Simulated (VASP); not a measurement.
# MgSn6N (P312) in VASP: a series of runs

Runs on MgSn6N. Level: PBE. Tasks: relaxation of cell and atoms, single point.

Program: VASP 6.6.1. These are calculated values, not measurements. Logs are shortened: lines on timing, memory, paths and dates and some standing lists are left out, and cuts for length are marked.

## Step 1: The cell of the first run

Symmetry: P312, No. 149, trigonal system. Conventional cell: a = 6.100 Å, b = 6.100 Å, c = 5.770 Å, α = 90.00°, β = 90.00°, γ = 120.00°. Within 3.5 Å of Mg (site symmetry 32) lie 6 Sn at 2.67 Å. Within 3.4 Å of Sn (site symmetry 1) lie 1 N at 2.30 Å and 1 Mg at 2.67 Å and 5 Sn at 3.11 to 3.38 Å. Within 3.0 Å of N (site symmetry 32) lie 6 Sn at 2.30 Å.

## Step 2: Relaxation of cell and atoms, PBE

The input, INCAR:

```
  ALGO = Normal
  EDIFF = 1E-7
  EDIFFG = -0.08
  ENCUT = 600
  GGA = PE
  IBRION = 2
  ISIF = 3
  ISMEAR = 0
  LASPH = True
  LCHARG = False
  LREAL = False
  LWAVE = False
  NELM = 100
  NSW = 36
  PREC = Accurate
  SIGMA = 0.2
```

The input, KPOINTS:

```
k-points
0
Gamma
  3 3 3
```

The input, POSCAR:

```
MgSn6N
1.0
    6.1000000000      0.0000000000      0.0000000000
   -3.0500000000      5.2827549600      0.0000000000
    0.0000000000      0.0000000000      5.7700000000
Mg Sn N
1 6 1
Direct
    0.3333333300      0.6666666700      0.5000000000
    0.0000000000      0.6800000000      0.7900000000
    0.3200000000      0.3200000000      0.7900000000
    0.0000000000      0.3200000000      0.2100000000
    0.6800000000      0.6800000000      0.2100000000
    0.3200000000      0.0000000000      0.2100000000
    0.6800000000      0.0000000000      0.7900000000
    0.0000000000      0.0000000000      0.0000000000
```

Potentials or basis: VASP PAW PBE potentials, release 64 (Mg, Sn_d, N).

Launch:

```sh
$ cat potpaw_PBE.64/Mg/POTCAR potpaw_PBE.64/Sn_d/POTCAR potpaw_PBE.64/N/POTCAR > POTCAR
$ mpirun -np 1 vasp_std > vasp.out
```

OUTCAR:

```text
EDIFF = 1E-7
   EDIFFG = -0.08
   ENCUT = 600
   GGA = PE
   IBRION = 2
   ISIF = 3
   ISMEAR = 0
   LASPH = True
   LREAL = False
   NELM = 100
   NSW = 36
   PREC = Accurate

 ion  position               nearest neighbor table
   1  0.333  0.667  0.500-   6 2.67   2 2.67   4 2.67   7 2.67   3 2.67   5 2.67
   2  0.000  0.680  0.790-   8 2.30   1 2.67   6 3.11   5 3.11   4 3.27   3 3.38   7 3.38   7 3.59
                             3 3.59   3 3.59   7 3.59
   3  0.320  0.320  0.790-   8 2.30   1 2.67   6 3.11   4 3.11   5 3.27   2 3.38   7 3.38   7 3.59
                             2 3.59   2 3.59   7 3.59
   4  0.000  0.320  0.210-   8 2.30   1 2.67   7 3.11   3 3.11   2 3.27   5 3.38   6 3.38   6 3.59
                             5 3.59   5 3.59   6 3.59
   5  0.680  0.680  0.210-   8 2.30   1 2.67   7 3.11   2 3.11   3 3.27   4 3.38   6 3.38   6 3.59
                             4 3.59   4 3.59   6 3.59
   6  0.320  0.000  0.210-   8 2.30   1 2.67   3 3.11   2 3.11   7 3.27   4 3.38   5 3.38   4 3.59
                             5 3.59   4 3.59   5 3.59
   7  0.680  0.000  0.790-   8 2.30   1 2.67   5 3.11   4 3.11   6 3.27   3 3.38   2 3.38   2 3.59
                             3 3.59   3 3.59   2 3.59
   8  0.000  0.000  0.000-   2 2.30   3 2.30   4 2.30   5 2.30   6 2.30   7 2.30

  LATTYP: Found a hexagonal cell.
 ALAT       =     6.1000000000
 C/A-ratio  =     0.9459016393

  Lattice vectors:

 A1 = (   6.1000000000,   0.0000000000,   0.0000000000)
 A2 = (  -3.0500000000,   5.2827549600,   0.0000000000)
 A3 = (   0.0000000000,   0.0000000000,   5.7700000000)

Analysis of symmetry for initial positions (statically):
=====================================================================
 Subroutine PRICEL returns:
 Original cell was already a primitive cell.

 Routine SETGRP: Setting up the symmetry group for a
 hexagonal supercell.

 Subroutine GETGRP returns: Found  6 space group operations
 (whereof  6 operations were pure point group operations)
 out of a pool of 24 trial point group operations.

The static configuration has the point symmetry D_3 .

Analysis of symmetry for dynamics (positions and initial velocities):
=====================================================================
 Subroutine PRICEL returns:
 Original cell was already a primitive cell.

 Routine SETGRP: Setting up the symmetry group for a
 hexagonal supercell.

 Subroutine GETGRP returns: Found  6 space group operations
 (whereof  6 operations were pure point group operations)
 out of a pool of 24 trial point group operations.

The dynamic configuration has the point symmetry D_3 .

 Subroutine INISYM returns: Found  6 space group operations
 (whereof  6 operations are pure point group operations),
 and found     1 'primitive' translations

----------------------------------------------------------------------------------------

                                     Primitive cell

  volume of cell :     185.9371

  direct lattice vectors                    reciprocal lattice vectors
     6.100000000  0.000000000  0.000000000     0.163934426  0.094647585  0.000000000
    -3.050000000  5.282754960  0.000000000     0.000000000  0.189295170  0.000000000
     0.000000000  0.000000000  5.770000000     0.000000000  0.000000000  0.173310225

  length of vectors
     6.100000000  6.099999997  5.770000000     0.189295170  0.189295170  0.173310225

  position of ions in fractional coordinates (direct lattice)
     0.333333330  0.666666670  0.500000000
     0.000000000  0.680000000  0.790000000
     0.320000000  0.320000000  0.790000000
     0.000000000  0.320000000  0.210000000
     0.680000000  0.680000000  0.210000000
     0.320000000  0.000000000  0.210000000
     0.680000000  0.000000000  0.790000000
     0.000000000  0.000000000  0.000000000

  ion indices of the primitive-cell ions
   primitive index   ion index
                 1           1
                 2           2
                 3           3
                 4           4
                 5           5
                 6           6
                 7           7
                 8           8

----------------------------------------------------------------------------------------

 KPOINTS: k-points

Automatic generation of k-mesh.
 Grid dimensions read from file:
 generate k-points for:    3    3    3

 Generating k-lattice:

  Cartesian coordinates                     Fractional coordinates (reciprocal lattice)
     0.054644809  0.031549195  0.000000000     0.333333333 -0.000000000  0.000000000
     0.000000000  0.063098390  0.000000000     0.000000000  0.333333333  0.000000000
     0.000000000  0.000000000  0.057770075     0.000000000  0.000000000  0.333333333

  Length of vectors
     0.063098390  0.063098390  0.057770075

  Shift w.r.t. Gamma in fractional coordinates (k-lattice)
     0.000000000  0.000000000  0.000000000

 Subroutine IBZKPT returns following result:
 ===========================================

 Found      7 irreducible k-points:

 Following reciprocal coordinates:
            Coordinates               Weight
  0.000000  0.000000  0.000000      1.000000
  0.333333 -0.000000  0.000000      6.000000
  0.333333  0.333333  0.000000      2.000000
  0.000000  0.000000  0.333333      2.000000
  0.333333 -0.000000  0.333333     12.000000
  0.333333  0.333333  0.333333      2.000000
 -0.333333 -0.333333  0.333333      2.000000
   k-points           NKPTS =      7   k-points in BZ     NKDIM =      7   number of bands    NBANDS=     54
   number of dos      NEDOS =    301   number of ions     NIONS =      8
   total plane-waves  NPLWV = 120000
   dimension x,y,z NGX =    50 NGY =   50 NGZ =   48
   dimension x,y,z NGXF=   100 NGYF=  100 NGZF=   96
   ions per type =               1   6   1
   NGX,Y,Z   is equivalent  to a cutoff of  13.63, 13.63, 13.83 a.u.
   NGXF,Y,Z  is equivalent  to a cutoff of  27.25, 27.25, 27.66 a.u.
 SYSTEM =  unknown system
   PREC   = accura    normal or accurate (medium, high low for compatibility)
   ISTART =      0    job   : 0-new  1-cont  2-samecut
   ICHARG =      2    charge: 1-file 2-atom 10-const
   ISPIN  =      1    spin polarized calculation?
   LNONCOLLINEAR =      F non collinear calculations
   LSORBIT =      F    spin-orbit coupling
   LASPH  =      T    aspherical Exc in radial PAW
   ENCUT  =  600.0 eV  44.10 Ry    6.64 a.u.  12.18 12.18 11.52*2*pi/ulx,y,z
   NELM   =    100;   NELMIN=  2; NELMDL= -5     # of ELM steps
   EDIFF  = 0.1E-06   stopping-criterion for ELM
   LREAL  =      F    real-space projection
   EDIFFG = -.8E-01   stopping-criterion for IOM
   NSW    =     36    number of steps for IOM
   IBRION =      2    ionic relax: 0-MD 1-quasi-New 2-CG
   NFREE  =      1    steps in history (QN), initial steepest desc. (CG)
   ISIF   =      3    stress and relaxation
   ISYM   =      2    0-nonsym 1-usesym 2-fastsym
   POTIM  = 0.5000    time-step for ionic-motion
   TEBEG  =    0.0;   TEEND  =   0.0 temperature during run
   PSTRESS=    0.0 pullay stress
   NELECT =      91.0000    total number of electrons
   NUPDOWN=      -1.0000    fix difference up-down
   EMIN   =  10.00;   EMAX   =-10.00  energy-range for DOS
   EFERMI =   0.00;   METHOD = LEGACY
   ISMEAR =     0;   SIGMA  =   0.20  broadening in eV -4-tet -1-fermi 0-gaus
   EFERMI_NEDOS =   21; number of points for ismear=-14 and -15
   IALGO  =     38    algorithm
   IMIX   =      4    mixing-type and parameters
     AMIX     =   0.40;   BMIX     =  1.00
     AMIX_MAG =   1.60;   BMIX_MAG =  1.00
  volume/ion in A,a.u.               =      23.24       156.85
  Fermi-wavevector in a.u.,A,eV,Ry     =   1.290129  2.437991 22.645996  1.664434
  Thomas-Fermi vector in A             =   2.421980
   LORBIT       =      0    0 simple, 1 ext, 2 COOP (PROOUT), +10 PAW based schemes
   GGA     = PE    functional components
   LHFCALC =     F    Hartree Fock is set to
   AEXX    =    0.0000 exact exchange contribution
   IVDW    =     0    specifies the selected vdW correction
   LEPSILON=     F    determine dielectric tensor
   LRPA    =     F    only Hartree local field effects (RPA)
 conjugate gradient relaxation of ions
 non-spin polarized calculation
 Gauss-broadening in eV      SIGMA  =   0.20
  energy-cutoff  :      600.00
  volume of cell :      185.94
 maximum number of plane-waves:      6221
 NGX is ok and might be reduce to    50

--------------------------------------- Ionic step        1  -------------------------------------------

 number of electron      90.9999991 magnetization

 Free energy of the ion-electron system (eV)
  ---------------------------------------------------
  ext. energy  EPLUGINS =         0.00000000
  ---------------------------------------------------
  free energy    TOTEN  =       -28.81559626 eV

  energy without entropy =      -28.70974391  energy(sigma->0) =      -28.76267009

------------------------ aborting loop because EDIFF is reached ----------------------------------------

  FORCE on cell =-STRESS in cart. coord.  units (eV):
  Direction    XX          YY          ZZ          XY          YZ          ZX
  --------------------------------------------------------------------------------------
  -------------------------------------------------------------------------------------
  Total       12.1267801     12.1267800     10.2561230      0.0000000      0.0000000     -0.0000000
  in kB      104.4936666    104.4936665     88.3746459      0.0000000      0.0000000     -0.0000000
  external PRESSURE =      99.1206597 kB  Pullay stress =       0.0000000 kB
[... 107 lines left out ...]
  FREE ENERGIE OF THE ION-ELECTRON SYSTEM (eV)
  ---------------------------------------------------
  free  energy   TOTEN  =       -29.8172599432 eV

  energy  without entropy=      -29.7060647420  energy(sigma->0) =      -29.76166234

 E-fermi :   7.1538     XC(G=0): -10.0523

 val. band max:        7.1456607111   @ k =   0.0000   0.0000   0.0000
 cond. band min:       7.2697803081   @ k =  -0.3333  -0.3333   0.3333
 fundamental gap:      0.1241195970
 Fermi energy:         7.1537783293

 k-point     1 :       0.0000    0.0000    0.0000
  band No.  band energies     occupation
      1     -14.5935      2.00000
      2     -14.5750      2.00000
      3     -14.5587      2.00000
      4     -14.5587      2.00000
      5     -14.5106      2.00000
      6     -14.5021      2.00000
[... 388 lines left out ...]
     53       9.9898      0.00000
     54      10.5763      0.00000

[... ionic steps 4 to 18 ...]

--------------------------------------- Ionic step       19  -------------------------------------------

 number of electron      90.9999998 magnetization

------------------------ aborting loop because EDIFF is reached ----------------------------------------

  FORCE on cell =-STRESS in cart. coord.  units (eV):
  Direction    XX          YY          ZZ          XY          YZ          ZX
  --------------------------------------------------------------------------------------
  -------------------------------------------------------------------------------------
  Total        0.1112352      0.1112352      2.5392274      0.0000000      0.0000000     -0.0000000
  in kB        0.8912778      0.8912778     20.3456938      0.0000000      0.0000000     -0.0000000
  external PRESSURE =       7.3760831 kB  Pullay stress =       0.0000000 kB
[... 69 lines left out ...]
  energy  without entropy=      -30.6418306075  energy(sigma->0) =      -30.68192278

--------------------------------------- Ionic step       21  -------------------------------------------

 number of electron      90.9999992 magnetization

 Free energy of the ion-electron system (eV)
  ---------------------------------------------------
  ext. energy  EPLUGINS =         0.00000000
  ---------------------------------------------------
  free energy    TOTEN  =       -30.73977106 eV

  energy without entropy =      -30.66110001  energy(sigma->0) =      -30.70043553

 E-fermi :   6.6815     XC(G=0):  -9.8551

 val. band max:        6.6737707533   @ k =   0.0000   0.0000   0.3333
 cond. band min:       6.7136537473   @ k =  -0.3333  -0.3333   0.3333
 fundamental gap:      0.0398829940
 Fermi energy:         6.6815144960

 k-point     1 :       0.0000    0.0000    0.0000
  band No.  band energies     occupation
      1     -14.9919      2.00000
      2     -14.9689      2.00000
      3     -14.9583      2.00000
      4     -14.9583      2.00000
      5     -14.9089      2.00000
      6     -14.8985      2.00000
[... 423 lines left out ...]
  FREE ENERGIE OF THE ION-ELECTRON SYSTEM (eV)
  ---------------------------------------------------
  free  energy   TOTEN  =       -30.7397710571 eV

  energy  without entropy=      -30.6611000087  energy(sigma->0) =      -30.70043553

 reached required accuracy - stopping structural energy minimisation
```

It took 20 min on 1 thread of AMD EPYC 9R45 (Zen 5), shared host; peak memory 0.36 GiB.

Results:

```yaml
Free_energy: -30.7398 eV
Relaxed_volume: 25.63 Å³/atom
Relaxed_cell: a = 6.776 Å, b = 6.776 Å, c = 5.157 Å, α = 90.00°, β = 90.00°, γ = 120.00°
Space_group_after_relaxing_to_0.1_Å: P312 (No. 149)
Energy_gained_by_relaxing: 240.5 meV/atom
Ionic_steps: 21
Pressure_after_relaxing: -0.2 GPa
Largest_force_after_relaxing: 0.023 eV/Å
Band_gap_on_the_k_mesh: zero (an odd number of electrons rules out a gap without spin polarisation)
```

Forces on the atoms (eV/Å):
```
Mg   0.000  0.000  0.000
Sn   0.023  0.002  0.002
Sn  -0.014  0.019  0.002
Sn   0.014  0.019 -0.002
Sn  -0.023  0.002 -0.002
Sn   0.010 -0.021 -0.002
Sn  -0.010 -0.021  0.002
N    0.000  0.000  0.000
```

The path:
```
step  energy change (eV)  largest force (eV/Å)  pressure (GPa)  volume (Å³)
   1              0.0000                1.2784            9.91       185.94
   2             -0.9261                0.6803           -2.61       227.37
   3             -1.0017                0.6961           -0.62       216.75
   4             -1.1414                0.5792           -0.57       215.91
   5             -1.3810                0.3137            0.21       213.39
   6             -1.3825                0.3656            0.41       213.05
   7             -1.4294                0.2499           -0.55       215.72
   8             -1.4302                0.2503           -0.67       216.10
   9             -1.4789                0.2464           -0.17       211.30
  10             -1.5084                0.3662            1.10       202.36
  11             -1.5286                0.3890            0.96       201.85
  12             -1.5718                0.5169            0.68       200.26
  13             -1.5415                0.8305            0.79       196.72
  14             -1.5827                0.5984            0.64       199.28
  15             -1.6568                0.5640            0.18       200.48
  16             -1.7950                0.4398           -0.78       203.90
  17             -1.8028                0.3969           -0.95       205.07
  18             -1.8592                0.2214            0.40       200.89
  19             -1.8612                0.1951            0.74       199.96
  20             -1.9064                0.1112            0.30       202.13
  21             -1.9242                0.0235           -0.18       205.05
```

Final structure:
```
Mg Sn N
1.0
     6.77591    0.00000    0.00000
    -3.38795    5.86811    0.00000
     0.00000    0.00000    5.15694
Mg Sn N
1 6 1
Direct
  0.33333 0.66667 0.50000
  0.94784 0.66019 0.76331
  0.33981 0.28765 0.76331
  0.94784 0.28765 0.23669
  0.71235 0.66019 0.23669
  0.33981 0.05216 0.23669
  0.71235 0.05216 0.76331
  0.00000 0.00000 0.00000
```

Caveat: the k points lie up to 0.41 Å⁻¹ apart in the final cell, too coarse for converged energies and pressures of a metal; spin-orbit coupling is left out, which moves the levels of the heavy elements.

## Step 3: Single point, PBE

This run uses another cell than the first one, of 25.88 Å³/atom.

The input, INCAR:

```
SYSTEM = MgSn6N
  PREC = Accurate
  ENCUT = 520
  EDIFF = 1E-6
  ISMEAR = 0
  SIGMA = 0.1
  LREAL = .False.
  LASPH = .True.
  NELM = 80
  ALGO = Normal
  ISIF = 2
  LWAVE = .False.
  LCHARG = .False.
  GGA = PE
  NBANDS = 56
```

The input, KPOINTS:

```
regular mesh
0
Gamma
  6 6 6
  0 0 0
```

The input, POSCAR:

```
MgSn6N
1.0
    7.0510899497      0.0000000000      0.0000000000
   -3.5255449749      6.1064230208      0.0000000000
    0.0000000000      0.0000000000      4.8090112894
Mg Sn N
1 6 1
Direct
    0.3333333333      0.6666666667      0.5000000000
    0.9616620525      0.6699718808      0.7666748477
    0.3300281192      0.2916901717      0.7666748477
    0.9616620525      0.2916901717      0.2333251523
    0.7083098283      0.6699718808      0.2333251523
    0.3300281192      0.0383379475      0.2333251523
    0.7083098283      0.0383379475      0.7666748477
    0.0000000000      0.0000000000      0.0000000000
```

Potentials or basis: VASP PAW PBE potentials, release 64 (Mg, Sn_d, N).

Launch:

```sh
$ cat potpaw_PBE.64/Mg/POTCAR potpaw_PBE.64/Sn_d/POTCAR potpaw_PBE.64/N/POTCAR > POTCAR
$ mpirun -np 1 vasp_std > vasp.out
```

It took 4.5 min on 1 thread of AMD EPYC 9R45 (Zen 5), shared host; peak memory 0.48 GiB.

The run converged. Its results:

```yaml
Free_energy: -30.4509 eV
Pressure: 0.0 GPa
Largest_force: 0.008 eV/Å
Band_gap_on_the_k_mesh: zero (an odd number of electrons rules out a gap without spin polarisation)
```

Forces on the atoms (eV/Å):
```
Mg   0.000  0.000  0.000
Sn   0.005 -0.006 -0.001
Sn   0.002  0.007 -0.001
Sn  -0.002  0.007  0.001
Sn  -0.005 -0.006  0.001
Sn   0.007 -0.001  0.001
Sn  -0.007 -0.001 -0.001
N    0.000  0.000  0.000
```

Levels at points of the mesh, in eV from the Fermi level:
| k point | band 44 | band 45 | band 46 | band 47 | band 48 | band 49 |
| --- | --- | --- | --- | --- | --- | --- |
| (0.00, 0.00, 0.00) | 0.22 | 0.22 | 0.78 | 0.78 | 1.04 | 1.04 |
| (0.50, 0.00, 0.00) | -1.01 | -0.70 | -0.09 | 0.23 | 1.11 | 1.69 |
| (0.00, 0.00, 0.50) | -1.54 | -0.17 | -0.17 | 0.95 | 1.13 | 2.79 |
| (0.50, 0.00, 0.50) | -1.38 | -0.74 | 0.31 | 0.64 | 1.15 | 1.40 |

Caveat: spin-orbit coupling is left out, which moves the levels of the heavy elements.

The gap in the log of VASP goes by the Fermi energy; the results here count the filled bands.